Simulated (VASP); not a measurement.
# AlH7 (P4/mmm) in VASP: single point with PBE

Aim: the single point of AlH7 with PBE.

All numbers are computed with VASP 6.6.1; they aren't measurements. Logs are shortened: lines on timing, memory, paths and dates and some standing lists are left out, and cuts for length are marked.

## 1. The cell of the first run

The structure is tetragonal, space group P4/mmm (No. 123). The conventional cell has a = 3.850 Å, b = 3.850 Å, c = 3.460 Å, α = 90.00°, β = 90.00°, γ = 90.00°. Al (site symmetry 4/mmm) has 2 H at 1.73 Å within 2.3 Å. Within 1.0 Å of H (site symmetry 4mm) lie 1 H at 0.76 Å. Within 1.7 Å of H (site symmetry m2m) lie 4 H at 1.29 to 1.63 Å. Within 2.3 Å of H (site symmetry 4/mmm) lie 2 Al at 1.73 Å and 8 H at 2.17 Å.

The cell was generated, and may not be a known phase.

## 2. Single point, PBE

Input file INCAR:

```
SYSTEM = AlH7
PREC = Accurate
ENCUT = 500
EDIFF = 1E-6
ISMEAR = 0
SIGMA = 0.2
LREAL = .False.
LASPH = .True.
NELM = 120
ALGO = Normal
ISIF = 2
LWAVE = .False.
LCHARG = .True.
GGA = PE
LELF = .True.
LVHAR = .True.
NBANDS = 15
GGA_COMPAT = .False.
```

Input file KPOINTS:

```
regular mesh
0
Gamma
  4 4 5
  0 0 0
```

Input file POSCAR:

```
AlH7
1.0
    3.8503056747      0.0000000000      0.0000000000
    0.0000000000      3.8503056747      0.0000000000
    0.0000000000      0.0000000000      3.4599915629
Al H
1 7
Direct
    0.5000000000      0.5000000000      0.5000000000
    0.0000000000      0.0000000000      0.3896934944
    0.0000000000      0.0000000000      0.6103065056
    0.7622529713      0.0000000000      0.0000000000
    0.2377470287      0.0000000000      0.0000000000
    0.0000000000      0.2377470287      0.0000000000
    0.0000000000      0.7622529713      0.0000000000
    0.5000000000      0.5000000000      0.0000000000
```

Potentials or basis: VASP PAW PBE potentials, release 64 (Al, H).

Launch:

```
cat potpaw_PBE.64/Al/POTCAR potpaw_PBE.64/H/POTCAR > POTCAR
mpirun -np 1 vasp_std > vasp.out
```

OUTCAR:

```text
SYSTEM = AlH7
   PREC = Accurate
   ENCUT = 500
   EDIFF = 1E-6
   ISMEAR = 0
   LREAL = .False.
   LASPH = .True.
   NELM = 120
   ISIF = 2
   GGA = PE

 ion  position               nearest neighbor table
   1  0.500  0.500  0.500-   8 1.73   8 1.73
   2  0.000  0.000  0.390-   3 0.76
   3  0.000  0.000  0.610-   2 0.76
   4  0.762  0.000  0.000-
   5  0.238  0.000  0.000-
   6  0.000  0.238  0.000-
   7  0.000  0.762  0.000-
   8  0.500  0.500  0.000-   1 1.73   1 1.73

  LATTYP: Found a simple tetragonal cell.
 ALAT       =     3.8503056747
 C/A-ratio  =     0.8986277598

  Lattice vectors:

 A1 = (   3.8503056747,   0.0000000000,   0.0000000000)
 A2 = (   0.0000000000,   3.8503056747,   0.0000000000)
 A3 = (   0.0000000000,   0.0000000000,   3.4599915629)

Analysis of symmetry for initial positions (statically):
=====================================================================
 Subroutine PRICEL returns:
 Original cell was already a primitive cell.

 Routine SETGRP: Setting up the symmetry group for a
 simple tetragonal supercell.

 Subroutine GETGRP returns: Found 16 space group operations
 (whereof 16 operations were pure point group operations)
 out of a pool of 16 trial point group operations.

The static configuration has the point symmetry D_4h.

Analysis of symmetry for dynamics (positions and initial velocities):
=====================================================================
 Subroutine PRICEL returns:
 Original cell was already a primitive cell.

 Routine SETGRP: Setting up the symmetry group for a
 simple tetragonal supercell.

 Subroutine GETGRP returns: Found 16 space group operations
 (whereof 16 operations were pure point group operations)
 out of a pool of 16 trial point group operations.

The dynamic configuration has the point symmetry D_4h.

 Subroutine INISYM returns: Found 16 space group operations
 (whereof 16 operations are pure point group operations),
 and found     1 'primitive' translations

----------------------------------------------------------------------------------------

                                     Primitive cell

  volume of cell :      51.2939

  direct lattice vectors                    reciprocal lattice vectors
     3.850305675  0.000000000  0.000000000     0.259719639  0.000000000  0.000000000
     0.000000000  3.850305675  0.000000000     0.000000000  0.259719639  0.000000000
[... 109 lines left out ...]
     AMIX     =   0.40;   BMIX     =  1.00
     AMIX_MAG =   1.60;   BMIX_MAG =  1.00
  volume/ion in A,a.u.               =       6.41        43.27
  Fermi-wavevector in a.u.,A,eV,Ry     =   0.949263  1.793846 12.260201  0.901099
  Thomas-Fermi vector in A             =   2.077529
   LORBIT       =      0    0 simple, 1 ext, 2 COOP (PROOUT), +10 PAW based schemes
   GGA     = PE    functional components
   LHFCALC =     F    Hartree Fock is set to
   AEXX    =    0.0000 exact exchange contribution
   IVDW    =     0    specifies the selected vdW correction
   LEPSILON=     F    determine dielectric tensor
   LRPA    =     F    only Hartree local field effects (RPA)
 non-spin polarized calculation
 Gauss-broadening in eV      SIGMA  =   0.20
  energy-cutoff  :      500.00
  volume of cell :       51.29
 maximum number of plane-waves:      1314
   NGX = 15   NGY = 15   NGZ = 13

 number of electron      10.0000000 magnetization

 number of electron       9.9999999 magnetization

 Free energy of the ion-electron system (eV)
  ---------------------------------------------------
  ext. energy  EPLUGINS =         0.00000000
  ---------------------------------------------------
  free energy    TOTEN  =       -20.58085906 eV

  energy without entropy =      -20.55760805  energy(sigma->0) =      -20.56923355

 E-fermi :   2.2838     XC(G=0):  -9.2074

 val. band max:        2.0846109949   @ k =   0.2500   0.0000   0.4000
 cond. band min:       2.3384068633   @ k =   0.5000   0.0000   0.0000
 fundamental gap:      0.2537958684
 Fermi energy:         2.2837722623

 k-point     1 :       0.0000    0.0000    0.0000
  band No.  band energies     occupation
      1      -9.7546      2.00000
      2      -3.5070      2.00000
      3      -0.0873      2.00000
      4       1.3414      2.00000
      5       1.3414      2.00000
      6       3.8495      0.00000
      7       5.0219      0.00000
      8       5.5683      0.00000
      9       8.1794      0.00000
     10       8.1794      0.00000
     11      10.7824      0.00000
     12      13.3895      0.00000
     13      14.1174      0.00000
     14      15.2023      0.00000
[... 293 lines left out ...]
      2      -3.9523      2.00000
      3      -3.2560      2.00000
      4      -0.8831      2.00000
      5      -0.8831      2.00000
      6       1.0697      2.00000
      7       3.0908      0.00000
      8       3.0908      0.00000
      9      12.6649      0.00000
     10      13.8997      0.00000
     11      14.4996      0.00000
     12      14.4996      0.00000
     13      15.4877      0.00000
     14      16.5537      0.00000
     15      18.4829      0.00000

------------------------ aborting loop because EDIFF is reached ----------------------------------------

  FORCE on cell =-STRESS in cart. coord.  units (eV):
  Direction    XX          YY          ZZ          XY          YZ          ZX
  --------------------------------------------------------------------------------------
  -------------------------------------------------------------------------------------
  Total       -0.2093177     -0.2093177      0.1005250      0.0000000     -0.0000000      0.0000000
  in kB       -6.5380930     -6.5380930      3.1399234      0.0000000     -0.0000000      0.0000000
  external PRESSURE =      -3.3120875 kB  Pullay stress =       0.0000000 kB

 VOLUME and BASIS-vectors are now :
 -----------------------------------------------------------------------------
  energy-cutoff  :      500.00
  volume of cell :       51.29
      direct lattice vectors                 reciprocal lattice vectors
     3.850305675  0.000000000  0.000000000     0.259719639  0.000000000  0.000000000
     0.000000000  3.850305675  0.000000000     0.000000000  0.259719639  0.000000000
     0.000000000  0.000000000  3.459991563     0.000000000  0.000000000  0.289018046

 POSITION                                       TOTAL-FORCE (eV/Angst)
 -----------------------------------------------------------------------------------
      1.92515      1.92515      1.73000         0.000000      0.000000      0.000000
      0.00000      0.00000      1.34834         0.000000     -0.000000     -0.042736
      0.00000      0.00000      2.11166        -0.000000     -0.000000      0.042736
      2.93491      0.00000      0.00000         0.057181      0.000000      0.000000
      0.91540      0.00000      0.00000        -0.057181      0.000000      0.000000
      0.00000      0.91540      0.00000         0.000000     -0.057181      0.000000
      0.00000      2.93491      0.00000        -0.000000      0.057181     -0.000000
      1.92515      1.92515      0.00000         0.000000      0.000000      0.000000
 -----------------------------------------------------------------------------------
    total drift:                               -0.000000      0.000000     -0.000000

  FREE ENERGIE OF THE ION-ELECTRON SYSTEM (eV)
  ---------------------------------------------------
  free  energy   TOTEN  =       -20.5808590592 eV

  energy  without entropy=      -20.5576080484  energy(sigma->0) =      -20.56923355
```

Wall time 12 s (1 thread of Intel Xeon (Emerald Rapids), shared host); peak memory 0.15 GiB.

Results:

```
Free energy            : -20.5809 eV
Pressure               : -0.3 GPa
Largest force          : 0.057 eV/Å
Band gap on the k mesh : zero (bands 5 and 6 overlap by 1.72 eV)
```

Forces in eV/Å, atoms in the order of the input:
```
Al   0.000  0.000  0.000
H    0.000  0.000 -0.043
H    0.000  0.000  0.043
H    0.057  0.000  0.000
H   -0.057  0.000  0.000
H    0.000 -0.057  0.000
H    0.000  0.057  0.000
H    0.000  0.000  0.000
```

Levels at points of the mesh, in eV from the Fermi level:
| k point | band 1 | band 2 | band 3 | band 4 | band 5 | band 6 | band 7 | band 8 | band 9 | band 10 |
| --- | --- | --- | --- | --- | --- | --- | --- | --- | --- | --- |
| (0.00, 0.00, 0.00) | -12.04 | -5.79 | -2.37 | -0.94 | -0.94 | 1.57 | 2.74 | 3.28 | 5.90 | 5.90 |
| (0.50, 0.00, 0.00) | -10.92 | -8.22 | -2.39 | -0.59 | 0.05 | 1.32 | 3.21 | 3.38 | 4.72 | 4.99 |
| (0.50, 0.50, 0.00) | -10.29 | -6.89 | -4.50 | -4.50 | -1.76 | 4.58 | 5.26 | 5.26 | 5.60 | 6.05 |

Caveat: the k points lie up to 0.41 Å⁻¹ apart, too coarse for converged energies and pressures of a metal.

The gap in the log of VASP goes by the Fermi energy; the results here count the filled bands.